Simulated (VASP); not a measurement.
A run of VASP 6.6.1 is set up as follows.

Contents of INCAR:

```
PREC = Accurate
ENCUT = 750
EDIFF = 1E-6
ISMEAR = 0
SIGMA = 0.01
LREAL = False
LASPH = True
NELM = 120
ALGO = Normal
ISIF = 2
LWAVE = False
LCHARG = False
GGA = PE
NBANDS = 16
GGA_COMPAT = False
```

Contents of KPOINTS:

```
Automatic mesh
0
Gamma
  6 6 6
```

The input POSCAR:

```
Li3TeH
1.0
    4.2745040133      0.0000000000      0.0000000000
    0.0000000000      4.2745040133      0.0000000000
    0.0000000000      0.0000000000      4.2745040133
Li Te H
3 1 1
Direct
    0.5000000000      0.0000000000      0.5000000000
    0.0000000000      0.5000000000      0.5000000000
    0.5000000000      0.5000000000      0.0000000000
    0.0000000000      0.0000000000      0.0000000000
    0.5000000000      0.5000000000      0.5000000000
```

Potentials or basis: VASP PAW PBE potentials, release 64 (Li_sv, Te, H).

Launch:

```console
$ cat potpaw_PBE.64/Li_sv/POTCAR potpaw_PBE.64/Te/POTCAR potpaw_PBE.64/H/POTCAR > POTCAR
$ mpirun -np 1 vasp_std > vasp.out
```

Task: Predict the band gap on the k mesh.

Result: 2.89 eV (least direct gap 3.46 eV).

Task: Estimate the pressure.

Result: -1.9 GPa.

Caveat: spin-orbit coupling is left out, which moves the levels of the heavy elements. A k mesh can miss the band edges.

Timing: the PBE single point behind this (5 atoms in its input) took 39 s on one MPI rank of Intel Xeon (Emerald Rapids). The host was shared, so the time is rough.
